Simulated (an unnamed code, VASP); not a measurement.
**Two plane-wave programs on CsPbI2Br**

```
CELL_PARAMETERS angstrom
6.39058 0.00000 0.00000
0.00000 6.39058 0.00000
0.00000 0.00000 5.92424
ATOMIC_POSITIONS crystal
Cs 0.50000 0.50000 0.50000
Pb 0.00000 0.00000 0.00000
I 0.00000 0.50000 0.00000
I 0.50000 0.00000 0.00000
Br 0.00000 0.00000 0.50000
```

Change from the starting cell: biaxial_xy strain +0.4%.

Alike in both runs: task single point; functional PBE; k mesh 4 × 4 × 4; occupations fermi-dirac, width 0.02 eV; no spin polarisation.

|  | VASP | unnamed code |
| --- | --- | --- |
| version | VASP 6.6.1 | unnamed code |
| potentials or method | VASP PAW PBE potentials, release 64 (Cs_sv, Pb_d, I, Br) | plane waves, PAW |
| plane-wave cutoff (eV) | 520 | 420 |
| valence electrons in the cell | 44 | 64 |

|  | VASP | unnamed code | unnamed code less VASP |
| --- | --- | --- | --- |
| gap on the k mesh at the Fermi level (eV) | 1.44 | 1.44 | -0.002 |
| pressure (GPa) | 0.4 | 0.4 | +0.01 |
| traceless stress, the component that is largest in VASP (GPa) | 0.14 | 0.14 | -0.008 |

VASP's potentials hold 44 valence electrons a cell and the unnamed code's 64, so a difference there can come from the potentials and not from the codes.

Neither program's run includes spin-orbit coupling.

How long it took:

- unnamed code: 4 s of wall time on 4 threads of an Arm Neoverse V1, started by `dft run input.yaml --threads 4 --pin off --max-ram 4608MiB --backend cpu --events-out ev --progress --plain --runs-dir out`.

Each time is that of a single run on a shared host, so it is rough. A run may also have computed things that aren't shown. The unnamed code was a development build. These times show the scale of the cost.
